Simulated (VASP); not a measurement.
# Al4O (P2_1/m) in VASP: notebook

The runs below take Al4O through single point, with PBE.

Program: VASP 6.6.1. These are calculated values, not measurements. Logs are shortened: lines on timing, memory, paths and dates and some standing lists are left out, and cuts for length are marked.

## Step 1: The cell of the first run

It takes space group P2_1/m (No. 11, monoclinic). Conventional cell: a = 5.139 Å, b = 2.909 Å, c = 10.194 Å, α = 90.00°, β = 103.59°, γ = 90.00°. Al (site symmetry m) has 12 Al at 2.73 to 3.51 Å and 2 O at 3.54 Å within 3.6 Å. Al (site symmetry m) has 12 Al at 2.75 to 3.03 Å and 1 O at 3.36 Å within 3.6 Å. Al (site symmetry m) has 3 O at 1.93 to 2.00 Å within 2.6 Å. Within 2.5 Å of Al (site symmetry m) lie 1 O at 1.88 Å. Within 2.6 Å of O (site symmetry m) lie 4 Al at 1.88 to 2.00 Å and 2 O at 2.53 Å.

## Step 2: Single point, PBE, collinear spin, ferromagnetic start

INCAR

```
  PREC = Accurate
  ENCUT = 520
  EDIFF = 1E-6
  ISMEAR = 0
  SIGMA = 0.1
  LREAL = F
  LASPH = T
  NELM = 150
  ALGO = Normal
  ISIF = 2
  LWAVE = F
  LCHARG = F
  ISPIN = 2
  MAGMOM = 0 0 0 0 0 0 0 0 1 1
  LORBIT = 11
  GGA = PE
  NBANDS = 33
```

KPOINTS

```
regular mesh
0
Gamma
  4 6 2
```

POSCAR

```
Al4O
1.0
    5.1388172605      0.0000000000      0.0000000000
    0.0000000000      2.9086723755      0.0000000000
   -2.3949996551      0.0000000000      9.9083281263
Al O
8 2
Direct
    0.6366955516      0.2500000000      0.1075495287
    0.1452604335      0.7500000000      0.1145748014
    0.8547395665      0.2500000000      0.8854251986
    0.3633044484      0.7500000000      0.8924504713
    0.6701668775      0.7500000000      0.6188180346
    0.1304632996      0.2500000000      0.6689674490
    0.8695367004      0.7500000000      0.3310325510
    0.3298331225      0.2500000000      0.3811819654
    0.5828425967      0.7500000000      0.4166049839
    0.4171574033      0.2500000000      0.5833950161
```

Potentials or basis: VASP PAW PBE potentials, release 64 (Al, O).

The run is started by

```console
> cat potpaw_PBE.64/Al/POTCAR potpaw_PBE.64/O/POTCAR > POTCAR
> mpirun -np 1 vasp_std > vasp.out
```

OUTCAR:

```text
PREC = Accurate
   ENCUT = 520
   EDIFF = 1E-6
   ISMEAR = 0
   LREAL = F
   LASPH = T
   NELM = 150
   ISIF = 2
   ISPIN = 2
   LORBIT = 11
   GGA = PE

 ion  position               nearest neighbor table
   1  0.637  0.250  0.108-   4 2.73   4 2.73   7 2.73   7 2.73   3 2.75   2 2.93   2 2.93   2 2.98
                             2 2.98
   2  0.145  0.750  0.115-   4 2.75   3 2.86   3 2.86   7 2.89   1 2.93   1 2.93   1 2.98   1 2.98
                             8 3.03   8 3.03
   3  0.855  0.250  0.885-   1 2.75   2 2.86   2 2.86   6 2.89   4 2.93   4 2.93   4 2.98   4 2.98
                             5 3.03   5 3.03
   4  0.363  0.750  0.892-   1 2.73   1 2.73   6 2.73   6 2.73   2 2.75   3 2.93   3 2.93   3 2.98
                             3 2.98
   5  0.670  0.750  0.619-  10 1.93  10 1.93   9 2.00   6 2.72   6 2.72   8 3.01   8 3.01   3 3.03
                             3 3.03   6 3.28   6 3.28   7 3.33
   6  0.130  0.250  0.669-  10 1.88   5 2.72   5 2.72   4 2.73   4 2.73   3 2.89   5 3.28   5 3.28
                             8 3.33
   7  0.870  0.750  0.331-   9 1.88   8 2.72   8 2.72   1 2.73   1 2.73   2 2.89   8 3.28   8 3.28
                             5 3.33
   8  0.330  0.250  0.381-   9 1.93   9 1.93  10 2.00   7 2.72   7 2.72   5 3.01   5 3.01   2 3.03
                             2 3.03   7 3.28   7 3.28   6 3.33
   9  0.583  0.750  0.417-   7 1.88   8 1.93   8 1.93   5 2.00
  10  0.417  0.250  0.583-   6 1.88   5 1.93   5 1.93   8 2.00

  LATTYP: Found a simple monoclinic cell.
 ALAT       =     5.1388172605
 B/A-ratio  =     0.5660198112
 C/A-ratio  =     1.9836615086
 COS(beta)  =    -0.2349496026

  Lattice vectors:

 A1 = (   5.1388172605,   0.0000000000,   0.0000000000)
 A2 = (   0.0000000000,   2.9086723755,   0.0000000000)
 A3 = (  -2.3949996551,   0.0000000000,   9.9083281263)

Analysis of symmetry for initial positions (statically):
=====================================================================
 Subroutine PRICEL returns:
 Original cell was already a primitive cell.

 Routine SETGRP: Setting up the symmetry group for a
 simple monoclinic supercell.

 Subroutine GETGRP returns: Found  4 space group operations
 (whereof  2 operations were pure point group operations)
 out of a pool of  4 trial point group operations.

The static configuration has the point symmetry S_2 .
 The point group associated with its full space group is C_2h.

Analysis of symmetry for dynamics (positions and initial velocities):
=====================================================================
 Subroutine PRICEL returns:
 Original cell was already a primitive cell.

 Routine SETGRP: Setting up the symmetry group for a
 simple monoclinic supercell.

 Subroutine GETGRP returns: Found  4 space group operations
 (whereof  2 operations were pure point group operations)
 out of a pool of  4 trial point group operations.

The dynamic configuration has the point symmetry S_2 .
 The point group associated with its full space group is C_2h.

Analysis of structural, dynamic, and magnetic symmetry:
=====================================================================
 Subroutine PRICEL returns:
 Original cell was already a primitive cell.

 Routine SETGRP: Setting up the symmetry group for a
 simple monoclinic supercell.

 Subroutine GETGRP returns: Found  4 space group operations
 (whereof  2 operations were pure point group operations)
 out of a pool of  4 trial point group operations.

The overall configuration has the point symmetry S_2 .
 The point group associated with its full space group is C_2h.

 Subroutine INISYM returns: Found  4 space group operations
 (whereof  2 operations are pure point group operations),
 and found     1 'primitive' translations

----------------------------------------------------------------------------------------

                                     Primitive cell

  volume of cell :     148.1011

  direct lattice vectors                    reciprocal lattice vectors
     5.138817260  0.000000000  0.000000000     0.194597307  0.000000000  0.047037248
     0.000000000  2.908672376  0.000000000     0.000000000  0.343799463  0.000000000
    -2.394999655  0.000000000  9.908328126     0.000000000  0.000000000  0.100925200

  length of vectors
     5.138817260  2.908672376 10.193673999     0.200201435  0.343799463  0.100925200

  position of ions in fractional coordinates (direct lattice)
     0.636695552  0.250000000  0.107549529
     0.145260433  0.750000000  0.114574801
     0.854739567  0.250000000  0.885425199
     0.363304448  0.750000000  0.892450471
     0.670166878  0.750000000  0.618818035
     0.130463300  0.250000000  0.668967449
     0.869536700  0.750000000  0.331032551
     0.329833122  0.250000000  0.381181965
     0.582842597  0.750000000  0.416604984
     0.417157403  0.250000000  0.583395016

  ion indices of the primitive-cell ions
   primitive index   ion index
                 1           1
                 2           2
                 3           3
                 4           4
                 5           5
                 6           6
                 7           7
                 8           8
                 9           9
                10          10

[... 23 lines left out ...]

 Found     24 irreducible k-points:

 Following reciprocal coordinates:
            Coordinates               Weight
  0.000000  0.000000  0.000000      1.000000
  0.250000  0.000000  0.000000      2.000000
  0.500000  0.000000  0.000000      1.000000
  0.000000  0.166667  0.000000      2.000000
  0.250000  0.166667  0.000000      4.000000
  0.500000  0.166667  0.000000      2.000000
[... 16 lines left out ...]
  0.250000  0.500000  0.500000      2.000000
  0.500000  0.500000  0.500000      1.000000
   k-points           NKPTS =     24   k-points in BZ     NKDIM =     24   number of bands    NBANDS=     33
   number of dos      NEDOS =    301   number of ions     NIONS =     10
   total plane-waves  NPLWV =  76800
   dimension x,y,z NGX =    40 NGY =   24 NGZ =   80
   dimension x,y,z NGXF=    80 NGYF=   48 NGZF=  160
   ions per type =               8   2
   NGX,Y,Z   is equivalent  to a cutoff of  12.94, 13.72, 13.05 a.u.
   NGXF,Y,Z  is equivalent  to a cutoff of  25.88, 27.43, 26.09 a.u.
 SYSTEM =  unknown system
   PREC   = accura    normal or accurate (medium, high low for compatibility)
   ISTART =      0    job   : 0-new  1-cont  2-samecut
   ICHARG =      2    charge: 1-file 2-atom 10-const
   ISPIN  =      2    spin polarized calculation?
   LNONCOLLINEAR =      F non collinear calculations
   LSORBIT =      F    spin-orbit coupling
   LASPH  =      T    aspherical Exc in radial PAW
   ENCUT  =  520.0 eV  38.22 Ry    6.18 a.u.   9.55  5.41 18.95*2*pi/ulx,y,z
   NELM   =    150;   NELMIN=  2; NELMDL= -5     # of ELM steps
   EDIFF  = 0.1E-05   stopping-criterion for ELM
   LREAL  =      F    real-space projection
   EDIFFG = 0.1E-04   stopping-criterion for IOM
   NSW    =      0    number of steps for IOM
   IBRION =     -1    ionic relax: 0-MD 1-quasi-New 2-CG
   NFREE  =      0    steps in history (QN), initial steepest desc. (CG)
   ISIF   =      2    stress and relaxation
   ISYM   =      2    0-nonsym 1-usesym 2-fastsym
   POTIM  = 0.5000    time-step for ionic-motion
   TEBEG  =    0.0;   TEEND  =   0.0 temperature during run
   PSTRESS=    0.0 pullay stress
   NELECT =      36.0000    total number of electrons
   NUPDOWN=      -1.0000    fix difference up-down
   EMIN   =  10.00;   EMAX   =-10.00  energy-range for DOS
   EFERMI =   0.00;   METHOD = LEGACY
   ISMEAR =     0;   SIGMA  =   0.10  broadening in eV -4-tet -1-fermi 0-gaus
   EFERMI_NEDOS =   21; number of points for ismear=-14 and -15
   IALGO  =     38    algorithm
   IMIX   =      4    mixing-type and parameters
     AMIX     =   0.40;   BMIX     =  1.00
     AMIX_MAG =   1.60;   BMIX_MAG =  1.00
  volume/ion in A,a.u.               =      14.81        99.94
  Fermi-wavevector in a.u.,A,eV,Ry     =   1.021699  1.930731 14.202692  1.043868
  Thomas-Fermi vector in A             =   2.155338
   LORBIT       =     11    0 simple, 1 ext, 2 COOP (PROOUT), +10 PAW based schemes
   GGA     = PE    functional components
   LHFCALC =     F    Hartree Fock is set to
   AEXX    =    0.0000 exact exchange contribution
   IVDW    =     0    specifies the selected vdW correction
   LEPSILON=     F    determine dielectric tensor
   LRPA    =     F    only Hartree local field effects (RPA)
 spin polarized calculation
 Gauss-broadening in eV      SIGMA  =   0.10
  energy-cutoff  :      520.00
  volume of cell :      148.10
 maximum number of plane-waves:      4018
 NGX is ok and might be reduce to    40
   NGX = 19   NGY = 11   NGZ = 37

 number of electron      36.0000002 magnetization      -0.0008323

 number of electron      36.0000002 magnetization       0.0001545

 Free energy of the ion-electron system (eV)
  ---------------------------------------------------
  ext. energy  EPLUGINS =         0.00000000
  ---------------------------------------------------
  free energy    TOTEN  =       -47.97577742 eV

  energy without entropy =      -47.97178241  energy(sigma->0) =      -47.97377992

 E-fermi :   7.8770     XC(G=0): -10.2136

 val. band max:        7.8425119464   @ k =   0.0000   0.0000   0.5000
 cond. band min:       7.9753066965   @ k =   0.5000   0.0000   0.0000
 fundamental gap:      0.1327947501
 Fermi energy:         7.8769835707

 spin component 1

 k-point     1 :       0.0000    0.0000    0.0000
  band No.  band energies     occupation
      1     -14.1501      1.00000
      2     -12.9189      1.00000
      3      -2.7268      1.00000
      4      -1.6369      1.00000
      5      -1.1531      1.00000
      6      -0.3473      1.00000
[... 781 lines left out ...]
     29      13.0288      0.00000
     30      13.0288      0.00000
 Fermi energy:         7.8769835707

 spin component 2

 k-point     1 :       0.0000    0.0000    0.0000
  band No.  band energies     occupation
      1     -14.1501      1.00000
      2     -12.9189      1.00000
      3      -2.7268      1.00000
      4      -1.6369      1.00000
      5      -1.1531      1.00000
      6      -0.3473      1.00000
[... 781 lines left out ...]
     29      13.0289      0.00000
     30      13.0289      0.00000
 [bands above 30 left out]

------------------------ aborting loop because EDIFF is reached ----------------------------------------

  FORCE on cell =-STRESS in cart. coord.  units (eV):
  Direction    XX          YY          ZZ          XY          YZ          ZX
  --------------------------------------------------------------------------------------
  -------------------------------------------------------------------------------------
  Total        1.1919235     -0.7947333     -0.6620802      0.0000000      0.0000000      0.8452375
  in kB       12.8943846     -8.5975288     -7.1624702      0.0000000      0.0000000      9.1438897
  external PRESSURE =      -0.9552048 kB  Pullay stress =       0.0000000 kB

 VOLUME and BASIS-vectors are now :
 -----------------------------------------------------------------------------
  energy-cutoff  :      520.00
  volume of cell :      148.10
      direct lattice vectors                 reciprocal lattice vectors
     5.138817260  0.000000000  0.000000000     0.194597307  0.000000000  0.047037248
     0.000000000  2.908672376  0.000000000     0.000000000  0.343799463  0.000000000
    -2.394999655  0.000000000  9.908328126     0.000000000  0.000000000  0.100925200

 POSITION                                       TOTAL-FORCE (eV/Angst)
 -----------------------------------------------------------------------------------
      3.01428      0.72717      1.06564         0.058041      0.000000      0.092122
      0.47206      2.18150      1.13524        -0.027342      0.000000      0.183758
      2.27176      0.72717      8.77308         0.027342      0.000000     -0.183758
     -0.27046      2.18150      8.84269        -0.058041     -0.000000     -0.092122
      1.96180      2.18150      6.13145         0.061082      0.000000      0.146081
     -0.93175      0.72717      6.62835        -0.098324      0.000000      0.059114
      3.67557      2.18150      3.27998         0.098324     -0.000000     -0.059114
      0.78202      0.72717      3.77688        -0.061082      0.000000     -0.146081
      1.99735      2.18150      4.12786         0.014021     -0.000000     -0.074612
      0.74646      0.72717      5.78047        -0.014021      0.000000      0.074612
 -----------------------------------------------------------------------------------
    total drift:                                0.000000      0.000000      0.000000

  FREE ENERGIE OF THE ION-ELECTRON SYSTEM (eV)
  ---------------------------------------------------
  free  energy   TOTEN  =       -47.9757774201 eV

  energy  without entropy=      -47.9717824115  energy(sigma->0) =      -47.97377992

 total charge

# of ion       s       p       d       tot
------------------------------------------
    1        0.431   0.355   0.000   0.787
    2        0.431   0.331   0.000   0.762
    3        0.431   0.331   0.000   0.762
    4        0.431   0.355   0.000   0.787
    5        0.361   0.343   0.000   0.704
    6        0.407   0.361   0.000   0.768
    7        0.407   0.361   0.000   0.768
    8        0.361   0.343   0.000   0.704
    9        1.566   3.571   0.000   5.137
   10        1.566   3.571   0.000   5.137
--------------------------------------------------
tot          6.394   9.923   0.000  16.317

 magnetization (x)

# of ion       s       p       d       tot
------------------------------------------
    1       -0.000   0.000   0.000  -0.000
    2       -0.000   0.000   0.000  -0.000
    3       -0.000   0.000   0.000  -0.000
    4       -0.000   0.000   0.000  -0.000
    5       -0.000  -0.000   0.000  -0.000
    6        0.000   0.000   0.000   0.000
    7        0.000   0.000   0.000   0.000
    8       -0.000  -0.000   0.000  -0.000
    9        0.000   0.000   0.000   0.000
   10        0.000   0.000   0.000   0.000
--------------------------------------------------
tot         -0.000   0.000   0.000   0.000
```

Run time: 2.3 min. Hardware: 1 thread of Intel Xeon 6975P-C (Granite Rapids), shared host; peak memory 0.39 GiB.

What came out:

* Free energy: -47.9758 eV
* Pressure: -0.1 GPa
* Largest force: 0.186 eV/Å
* Band gap on the k mesh: zero (filled and empty bands overlap)
* Net moment: 0.00 μB per cell
* Valence electrons inside the program's atomic spheres: Al 0.79, 0.76, 0.70, 0.77 (each value once); O 5.14

Forces on the atoms (eV/Å):
```
Al   0.058  0.000  0.092
Al  -0.027  0.000  0.184
Al   0.027  0.000 -0.184
Al  -0.058  0.000 -0.092
Al   0.061  0.000  0.146
Al  -0.098  0.000  0.059
Al   0.098  0.000 -0.059
Al  -0.061  0.000 -0.146
O    0.014  0.000 -0.075
O   -0.014  0.000  0.075
```

Levels at points of the mesh, in eV from the Fermi level:
Spin up:
```
           k point  band 15  band 16  band 17  band 18  band 19  band 20  band 21  band 22
(0.00, 0.00, 0.00)    -3.37    -2.28    -2.26    -0.26     0.56     1.13     3.02     3.56
(0.50, 0.00, 0.00)    -3.41    -2.42     0.10     1.46     1.59     2.25     2.59     3.13
(0.00, 0.50, 0.00)    -1.19    -1.19    -0.88    -0.88    -0.37    -0.37     0.48     0.48
(0.50, 0.50, 0.00)    -2.96    -2.96    -1.71    -1.71     0.28     0.28     0.57     0.57
(0.00, 0.00, 0.50)    -2.73    -2.63    -2.37    -0.03     0.59     0.72     2.62     3.49
(0.50, 0.00, 0.50)    -2.48    -0.90    -0.72    -0.21     1.72     1.84     2.59     3.45
(0.00, 0.50, 0.50)    -1.67    -1.67    -0.81    -0.81    -0.67    -0.67     0.58     0.58
(0.50, 0.50, 0.50)    -2.77    -2.77    -1.73    -1.73    -0.32    -0.32     0.28     0.28
```
Spin down:
```csv
k point,band 15,band 16,band 17,band 18,band 19,band 20,band 21,band 22
"(0.00, 0.00, 0.00)",-3.37,-2.28,-2.26,-0.26,0.56,1.13,3.02,3.56
"(0.50, 0.00, 0.00)",-3.41,-2.42,0.10,1.46,1.59,2.25,2.59,3.13
"(0.00, 0.50, 0.00)",-1.19,-1.19,-0.88,-0.88,-0.37,-0.37,0.48,0.48
"(0.50, 0.50, 0.00)",-2.96,-2.96,-1.71,-1.71,0.28,0.28,0.57,0.57
"(0.00, 0.00, 0.50)",-2.73,-2.63,-2.37,-0.03,0.59,0.72,2.62,3.49
"(0.50, 0.00, 0.50)",-2.48,-0.90,-0.72,-0.21,1.72,1.84,2.59,3.45
"(0.00, 0.50, 0.50)",-1.67,-1.67,-0.81,-0.81,-0.67,-0.67,0.58,0.58
"(0.50, 0.50, 0.50)",-2.77,-2.77,-1.73,-1.73,-0.32,-0.32,0.28,0.28
```

Caveat: the k points lie up to 0.36 Å⁻¹ apart, too coarse for converged energies and pressures of a metal.

(Part 1 of 2 ends here.)
